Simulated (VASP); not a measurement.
La2TaO2:

```xyz
5
Lattice="3.8930 0.0000 0.0000 -1.9465 3.3714 0.0000 0.0000 0.0000 6.4615" Properties=species:S:1:pos:R:3 pbc="T T T"
La    1.9465    1.1238    2.5265
La    0.0000    2.2476    3.9351
Ta    0.0000    0.0000    0.0000
O     0.0000    2.2476    1.6089
O     1.9465    1.1238    4.8526
```

The cell was generated, and may not be a known phase.

```yaml
Program: VASP 6.6.1
Task: relaxation of cell and atoms
Functional: PBE
Potentials_or_basis: VASP PAW PBE potentials, release 64 (La, Ta_pv, O)
Cutoff: 600 eV
k_mesh: 6 × 6 × 4
Occupations: gaussian, width 0.1 eV
Spin: no spin polarisation
```

At the start: pressure 19.9 GPa; volume 16.96 Å³/atom.

**Question.** Where does the relaxation end?

**Answer.** Over 42 steps the energy falls by 1360.6 meV/atom and the volume is 21.65 Å³/atom (+27.6 %); space group P-3m1 (No. 164, to 0.1 Å) before and after.

Step by step:
```csv
step,energy change (eV),largest force (eV/Å),pressure (GPa),volume (Å³)
1,0.0000,7.1976,19.95,84.81
3,-2.6314,2.7764,-8.46,106.44
5,-3.7471,0.5691,4.87,95.04
7,-4.1267,0.5619,2.44,105.85
9,-4.2372,0.3550,-2.94,129.08
11,-4.2243,0.6306,4.63,120.42
13,-4.3719,0.5290,-0.03,124.70
15,-4.5657,0.9676,-3.39,127.52
17,-4.6346,0.9455,-2.53,126.34
19,-4.7669,1.0676,-1.05,123.42
21,-4.8068,2.1212,8.02,112.18
23,-4.9640,1.5138,2.87,117.08
25,-5.4342,2.6754,4.88,113.67
27,-5.4453,2.9221,5.39,113.32
29,-5.9996,3.0516,0.04,119.00
31,-6.4574,0.7656,-5.28,119.92
33,-6.6696,0.5352,-3.45,114.29
35,-6.7461,0.6033,0.27,108.22
37,-6.7951,0.2107,0.31,107.97
39,-6.8026,0.0152,0.42,107.81
41,-6.8026,0.0733,-0.40,108.65
42,-6.8032,0.0275,0.00,108.23
```

Final structure:
```xyz
5
Lattice="3.7823 0.0000 0.0000 -1.8912 3.2756 0.0000 0.0000 0.0000 8.7357" Properties=species:S:1:pos:R:3 pbc="T T T"
La    1.8912    1.0919    2.7195
La    0.0000    2.1837    6.0163
Ta    0.0000    0.0000    0.0000
O     0.0000    2.1837    3.4682
O     1.8912    1.0919    5.2675
```

Caveat: the volume moved by over 15 % at a fixed basis, so the end points are rough.

The PBE cell relaxation behind this (5 atoms in its input) took 28 min of wall time on one MPI rank of AMD EPYC 9R45 (Zen 5). Command: `mpirun -np 1 vasp_std > vasp.out`. The host was shared with other jobs.
